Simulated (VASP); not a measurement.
# MgS (I-4m2) in VASP: a series of runs

Runs on MgS. Level: PBEsol. Tasks: relaxation of the atoms.

Everything below comes from runs of VASP 6.6.1. Logs are shortened: lines on timing, memory, paths and dates and some standing lists are left out, and cuts for length are marked.

## Step 1: The cell of the first run

It takes space group I-4m2 (No. 119, tetragonal). The conventional cell has a = 4.036 Å, b = 4.036 Å, c = 5.617 Å, α = 90.00°, β = 90.00°, γ = 90.00°. Within 3.2 Å of Mg (site symmetry -4m2) lie 4 S at 2.46 Å. Within 3.2 Å of S (site symmetry -4m2) lie 4 Mg at 2.46 Å.

## Step 2: Relaxation of the atoms, PBEsol (strained cell)

INCAR

```
SYSTEM = MgS
PREC     = Accurate       ! precision mode
ENCUT    = 520            ! plane-wave cutoff, eV
EDIFF    = 1E-7           ! SCF threshold, eV
ISMEAR   = 0              ! smearing method
SIGMA    = 0.02           ! smearing width, eV
LREAL    = .False.        ! projectors in reciprocal space
LASPH    = .True.         ! aspherical terms in the spheres
NELM     = 120            ! most SCF steps
ALGO     = Normal         ! electronic algorithm
ISIF     = 2              ! what is computed and relaxed
LWAVE    = .False.        ! write WAVECAR
LCHARG   = .False.        ! write CHGCAR
GGA      = PS             ! functional
IBRION   = 2              ! ionic algorithm
NSW      = 60             ! ionic steps
EDIFFG   = -0.002         ! ionic threshold
GGA_COMPAT= .False.      
NELMIN   = 4
```

KPOINTS

```
regular mesh
0
Gamma
  6 6 6
  0 0 0
```

POSCAR

```
MgS
1.0
    0.0000000000      2.8539585523      2.8087473277
    2.8539585523      0.0000000000      2.8087473277
    2.8539585523      2.8539585523      0.0000000000
Mg S
1 1
Direct
    0.0000000000      0.0000000000      0.0000000000
    0.2500000000      0.2500000000      0.2500000000
```

Potentials or basis: VASP PAW PBE potentials, release 64 (Mg, S).

On the command line:

```console
$ cat potpaw_PBE.64/Mg/POTCAR potpaw_PBE.64/S/POTCAR > POTCAR
$ mpirun -np 1 vasp_std > vasp.out
```

OUTCAR:

```text
SYSTEM = MgS
   PREC = Accurate
   ENCUT = 520
   EDIFF = 1E-7
   ISMEAR = 0
   LREAL = .False.
   LASPH = .True.
   NELM = 120
   ISIF = 2
   GGA = PS
   IBRION = 2
   NSW = 60
   EDIFFG = -0.002
   NELMIN = 4

 ion  position               nearest neighbor table
   1  0.000  0.000  0.000-   2 2.46   2 2.46   2 2.46   2 2.46
   2  0.250  0.250  0.250-   1 2.46   1 2.46   1 2.46   1 2.46

  LATTYP: Found a body centered tetragonal cell.
 ALAT       =     4.0361068911
 C/A-ratio  =     1.3918101792

  Lattice vectors:

 A1 = (   0.0000000000,  -2.8539585523,  -2.8087473277)
 A2 = (   0.0000000000,   2.8539585523,  -2.8087473277)
 A3 = (   2.8539585523,   0.0000000000,   2.8087473277)

Analysis of symmetry for initial positions (statically):
=====================================================================
 Subroutine PRICEL returns:
 Original cell was already a primitive cell.

 Routine SETGRP: Setting up the symmetry group for a
 body centered tetragonal supercell.

 Subroutine GETGRP returns: Found  8 space group operations
 (whereof  8 operations were pure point group operations)
 out of a pool of 16 trial point group operations.

The static configuration has the point symmetry D_2d.

Analysis of symmetry for dynamics (positions and initial velocities):
=====================================================================
 Subroutine PRICEL returns:
 Original cell was already a primitive cell.

 Routine SETGRP: Setting up the symmetry group for a
 body centered tetragonal supercell.

 Subroutine GETGRP returns: Found  8 space group operations
 (whereof  8 operations were pure point group operations)
 out of a pool of 16 trial point group operations.

The dynamic configuration has the point symmetry D_2d.

 Subroutine INISYM returns: Found  8 space group operations
 (whereof  8 operations are pure point group operations),
 and found     1 'primitive' translations

----------------------------------------------------------------------------------------

                                     Primitive cell

  volume of cell :      45.7549

  direct lattice vectors                    reciprocal lattice vectors
     0.000000000  2.853958552  2.808747328    -0.175195256  0.175195256  0.178015301
     2.853958552  0.000000000  2.808747328     0.175195256 -0.175195256  0.178015301
     2.853958552  2.853958552  0.000000000     0.175195256  0.175195256 -0.178015301

  length of vectors
     4.004265347  4.004265347  4.036106891     0.305083928  0.305083928  0.305083928

  position of ions in fractional coordinates (direct lattice)
     0.000000000  0.000000000  0.000000000
     0.250000000  0.250000000  0.250000000

  ion indices of the primitive-cell ions
   primitive index   ion index
                 1           1
                 2           2

----------------------------------------------------------------------------------------

 KPOINTS: regular mesh

Automatic generation of k-mesh.
 Grid dimensions read from file:
 generate k-points for:    6    6    6

 Generating k-lattice:

  Cartesian coordinates                     Fractional coordinates (reciprocal lattice)
    -0.029199209  0.029199209  0.029669217     0.166666667 -0.000000000  0.000000000
     0.029199209 -0.029199209  0.029669217    -0.000000000  0.166666667  0.000000000
     0.029199209  0.029199209 -0.029669217     0.000000000  0.000000000  0.166666667

  Length of vectors
     0.050847321  0.050847321  0.050847321

  Shift w.r.t. Gamma in fractional coordinates (k-lattice)
     0.000000000  0.000000000  0.000000000

 Subroutine IBZKPT returns following result:
 ===========================================

 Found     30 irreducible k-points:

 Following reciprocal coordinates:
            Coordinates               Weight
  0.000000  0.000000  0.000000      1.000000
  0.166667 -0.000000  0.000000      8.000000
  0.333333 -0.000000  0.000000      8.000000
  0.500000 -0.000000  0.000000      4.000000
  0.166667  0.166667  0.000000      2.000000
  0.333333  0.166667  0.000000      8.000000
[... 16 lines left out ...]
  0.333333  0.000000  0.333333      4.000000
  0.500000 -0.000000  0.333333     16.000000
 [... further k-points ...]
   k-points           NKPTS =     30   k-points in BZ     NKDIM =     30   number of bands    NBANDS=      8
   number of dos      NEDOS =    301   number of ions     NIONS =      2
   total plane-waves  NPLWV =  27000
   dimension x,y,z NGX =    30 NGY =   30 NGZ =   30
   dimension x,y,z NGXF=    60 NGYF=   60 NGZF=   60
   ions per type =               1   1
   NGX,Y,Z   is equivalent  to a cutoff of  12.46, 12.46, 12.36 a.u.
   NGXF,Y,Z  is equivalent  to a cutoff of  24.91, 24.91, 24.71 a.u.
 SYSTEM =  MgS
   PREC   = accura    normal or accurate (medium, high low for compatibility)
   ISTART =      0    job   : 0-new  1-cont  2-samecut
   ICHARG =      2    charge: 1-file 2-atom 10-const
   ISPIN  =      1    spin polarized calculation?
   LNONCOLLINEAR =      F non collinear calculations
   LSORBIT =      F    spin-orbit coupling
   LASPH  =      T    aspherical Exc in radial PAW
   ENCUT  =  520.0 eV  38.22 Ry    6.18 a.u.   7.45  7.45  7.50*2*pi/ulx,y,z
   NELM   =    120;   NELMIN=  4; NELMDL= -5     # of ELM steps
   EDIFF  = 0.1E-06   stopping-criterion for ELM
   LREAL  =      F    real-space projection
   EDIFFG = -.2E-02   stopping-criterion for IOM
   NSW    =     60    number of steps for IOM
   IBRION =      2    ionic relax: 0-MD 1-quasi-New 2-CG
   NFREE  =      1    steps in history (QN), initial steepest desc. (CG)
   ISIF   =      2    stress and relaxation
   ISYM   =      2    0-nonsym 1-usesym 2-fastsym
   POTIM  = 0.5000    time-step for ionic-motion
   TEBEG  =    0.0;   TEEND  =   0.0 temperature during run
   PSTRESS=    0.0 pullay stress
   NELECT =       8.0000    total number of electrons
   NUPDOWN=      -1.0000    fix difference up-down
   EMIN   =  10.00;   EMAX   =-10.00  energy-range for DOS
   EFERMI =   0.00;   METHOD = LEGACY
   ISMEAR =     0;   SIGMA  =   0.02  broadening in eV -4-tet -1-fermi 0-gaus
   EFERMI_NEDOS =   21; number of points for ismear=-14 and -15
   IALGO  =     38    algorithm
   IMIX   =      4    mixing-type and parameters
     AMIX     =   0.40;   BMIX     =  1.00
     AMIX_MAG =   1.60;   BMIX_MAG =  1.00
  volume/ion in A,a.u.               =      22.88       154.38
  Fermi-wavevector in a.u.,A,eV,Ry     =   0.915431  1.729913 11.401865  0.838013
  Thomas-Fermi vector in A             =   2.040171
   LORBIT       =      0    0 simple, 1 ext, 2 COOP (PROOUT), +10 PAW based schemes
   GGA     = PS    functional components
   LHFCALC =     F    Hartree Fock is set to
   AEXX    =    0.0000 exact exchange contribution
   IVDW    =     0    specifies the selected vdW correction
   LEPSILON=     F    determine dielectric tensor
   LRPA    =     F    only Hartree local field effects (RPA)
 conjugate gradient relaxation of ions
 non-spin polarized calculation
 Gauss-broadening in eV      SIGMA  =   0.02
  energy-cutoff  :      520.00
  volume of cell :       45.75
 maximum number of plane-waves:      1250
 NGX is ok and might be reduce to    30

 number of electron       8.0000001 magnetization

 Free energy of the ion-electron system (eV)
  ---------------------------------------------------
  ext. energy  EPLUGINS =         0.00000000
  ---------------------------------------------------
  free energy    TOTEN  =        -8.91478754 eV

  energy without entropy =       -8.91478754  energy(sigma->0) =       -8.91478754

 E-fermi :   1.1071     XC(G=0):  -8.5446

 val. band max:        0.9773397610   @ k =   0.0000   0.0000   0.0000
 cond. band min:       4.2050833251   @ k =   0.0000   0.0000   0.0000
 fundamental gap:      3.2277435642
 Fermi energy:         1.1071336987

 k-point     1 :       0.0000    0.0000    0.0000
  band No.  band energies     occupation
      1     -10.2911      2.00000
      2       0.9374      2.00000
      3       0.9374      2.00000
      4       0.9773      2.00000
      5       4.2051      0.00000
      6       8.7977      0.00000
      7       8.7977      0.00000
      8       8.8121      0.00000

 k-point     2 :       0.1667   -0.0000    0.0000
  band No.  band energies     occupation
      1     -10.1400      2.00000
      2      -0.1385      2.00000
      3       0.8401      2.00000
      4       0.8810      2.00000
      5       5.2235      0.00000
      6       8.5312      0.00000
      7       9.0295      0.00000
      8       9.0765      0.00000

 k-point     3 :       0.3333   -0.0000    0.0000
  band No.  band energies     occupation
      1      -9.8021      2.00000
      2      -1.5960      2.00000
      3       0.6640      2.00000
      4       0.7301      2.00000
      5       5.9295      0.00000
      6       8.6971      0.00000
      7       8.8207      0.00000
      8       8.9672      0.00000

 k-point     4 :       0.5000   -0.0000    0.0000
  band No.  band energies     occupation
      1      -9.6100      2.00000
      2      -2.2048      2.00000
      3       0.5836      2.00000
      4       0.6612      2.00000
      5       5.9123      0.00000
      6       8.4031      0.00000
      7       8.5616      0.00000
      8       9.3354      0.00000

 k-point     5 :       0.1667    0.1667    0.0000
  band No.  band energies     occupation
      1     -10.0857      2.00000
      2      -0.0960      2.00000
      3       0.6232      2.00000
      4       0.6232      2.00000
      5       5.5748      0.00000
      6       7.9117      0.00000
      7       9.5156      0.00000
      8       9.5156      0.00000

 k-point     6 :       0.3333    0.1667    0.0000
  band No.  band energies     occupation
      1      -9.8058      2.00000
      2      -1.1814      2.00000
      3       0.3808      2.00000
      4       0.4008      2.00000
      5       6.2634      0.00000
      6       7.7795      0.00000
      7       8.6779      0.00000
      8       9.6903      0.00000

 k-point     7 :       0.5000    0.1667    0.0000
  band No.  band energies     occupation
      1      -9.5557      2.00000
      2      -1.9384      2.00000
      3       0.0406      2.00000
      4       0.3766      2.00000
      5       6.4465      0.00000
      6       7.6422      0.00000
      7       9.1913      0.00000
      8       9.5164      0.00000
[... 133 lines left out ...]
 k-point    20 :      -0.3333    0.3333    0.1667
  band No.  band energies     occupation
      1      -9.4391      2.00000
      2      -1.6095      2.00000
      3      -0.7237      2.00000
      4       0.0435      2.00000
      5       6.5425      0.00000
      6       7.8096      0.00000
      7       9.2245      0.00000
      8      10.1138      0.00000

 k-point    21 :      -0.1667    0.3333    0.1667
  band No.  band energies     occupation
      1      -9.5750      2.00000
      2      -1.5104      2.00000
      3      -0.3424      2.00000
      4       0.2349      2.00000
      5       6.4694      0.00000
      6       7.9312      0.00000
      7       8.2727      0.00000
      8      10.5835      0.00000

 k-point    22 :      -0.3333    0.5000    0.1667
  band No.  band energies     occupation
      1      -9.3739      2.00000
      2      -1.5280      2.00000
      3      -0.6565      2.00000
      4      -0.3437      2.00000
      5       5.7275      0.00000
      6       7.5947      0.00000
      7      10.1528      0.00000
      8      10.2846      0.00000

 k-point    23 :       0.3333    0.0000    0.3333
  band No.  band energies     occupation
      1      -9.6493      2.00000
      2      -1.4000      2.00000
      3       0.1537      2.00000
      4       0.1590      2.00000
      5       5.4249      0.00000
      6       6.9400      0.00000
      7      10.0109      0.00000
      8      11.2001      0.00000

 k-point    24 :       0.5000   -0.0000    0.3333
  band No.  band energies     occupation
      1      -9.4567      2.00000
      2      -1.6955      2.00000
      3      -0.4261      2.00000
      4       0.0913      2.00000
      5       5.3986      0.00000
      6       7.2745      0.00000
      7      10.2181      0.00000
      8      11.2607      0.00000

 [... further k-points ...]

------------------------ aborting loop because EDIFF is reached ----------------------------------------

  FORCE on cell =-STRESS in cart. coord.  units (eV):
  Direction    XX          YY          ZZ          XY          YZ          ZX
  --------------------------------------------------------------------------------------
  -------------------------------------------------------------------------------------
  Total       -0.2758539     -0.2758539     -0.1878962      0.0000000      0.0000000      0.0000000
  in kB       -9.6594354     -9.6594354     -6.5794652      0.0000000      0.0000000      0.0000000
  external PRESSURE =      -8.6327787 kB  Pullay stress =       0.0000000 kB

 VOLUME and BASIS-vectors are now :
 -----------------------------------------------------------------------------
  energy-cutoff  :      520.00
  volume of cell :       45.75
      direct lattice vectors                 reciprocal lattice vectors
     0.000000000  2.853958552  2.808747328    -0.175195256  0.175195256  0.178015301
     2.853958552  0.000000000  2.808747328     0.175195256 -0.175195256  0.178015301
     2.853958552  2.853958552  0.000000000     0.175195256  0.175195256 -0.178015301

 POSITION                                       TOTAL-FORCE (eV/Angst)
 -----------------------------------------------------------------------------------
      0.00000      0.00000      0.00000         0.000000      0.000000      0.000000
      1.42698      1.42698      1.40437        -0.000000     -0.000000     -0.000000
 -----------------------------------------------------------------------------------
    total drift:                                0.000000      0.000000     -0.000000

  FREE ENERGIE OF THE ION-ELECTRON SYSTEM (eV)
  ---------------------------------------------------
  free  energy   TOTEN  =        -8.9147875395 eV

  energy  without entropy=       -8.9147875395  energy(sigma->0) =       -8.91478754

 reached required accuracy - stopping structural energy minimisation
```

Run time: 29 s. Hardware: 1 thread of Intel Xeon 8481C, shared host; peak memory 0.17 GiB.

What came out:

```
Free energy             : -8.9148 eV
Pressure after relaxing : -0.9 GPa
Band gap on the k mesh  : 3.23 eV
```

Final structure:
```cif
data_structure
_symmetry_space_group_name_H-M 'P 1'
_symmetry_Int_Tables_number 1
_cell_length_a 4.0043
_cell_length_b 4.0043
_cell_length_c 4.0361
_cell_angle_alpha 59.737
_cell_angle_beta 59.737
_cell_angle_gamma 60.527
_cell_volume 45.75
loop_
_atom_site_label
_atom_site_type_symbol
_atom_site_fract_x
_atom_site_fract_y
_atom_site_fract_z
_atom_site_occupancy
Mg1 Mg 0.00000 0.00000 0.00000 1
S1 S 0.25000 0.25000 0.25000 1
```

Caveat: the cell differs from its parent crystal (strained cell); the PAW data sets were made with another functional, which shifts forces and pressure a little.

(Part 1 of 2 ends here.)
